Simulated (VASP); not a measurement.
HfS2: single point with PBE

The system is HfS2, a slab with vacuum.

```
CELL_PARAMETERS angstrom
3.63966 0.00000 0.00000
-1.81983 3.15204 0.00000
0.00000 0.00000 17.85881
ATOMIC_POSITIONS crystal
Hf 0.00000 0.00000 0.50000
S 0.33333 0.66667 0.58004
S 0.66667 0.33333 0.41996
```

- Program: VASP 6.6.1
- Task: single point
- Functional: PBE
- Potentials or basis: VASP PAW PBE potentials, release 64 (Hf_pv, S)
- Cutoff: 400 eV
- k mesh: 10 × 10 × 1
- Occupations: gaussian, width 0.02 eV
- Spin: no spin polarisation

```yaml
Largest_force: 0.203 eV/Å
Band_gap_on_the_k_mesh: 1.35 eV (least direct gap 2.09 eV)
```

Forces on the atoms (eV/Å):
```
Hf   0.000  0.000  0.000
S    0.000  0.000  0.203
S    0.000  0.000 -0.203
```

Levels at points of the mesh, in eV from the valence-band top:
```
           k point  band 8  band 9  band 10  band 11  band 12  band 13  band 14  band 15
(0.00, 0.00, 0.00)   -2.65   -0.83     0.00     0.00     2.09     2.09     2.89     5.38
(0.50, 0.00, 0.00)   -2.40   -2.23    -1.24    -1.06     1.35     4.13     4.17     6.35
```

Wall time 64 s on 1 thread of Intel(R) Xeon(R) Processor (Emerald Rapids), on a shared host, peak memory 0.24 GiB.

Caveat: there is no dipole correction, which matters where the two faces differ; spin-orbit coupling is left out, which moves the levels of the heavy elements.
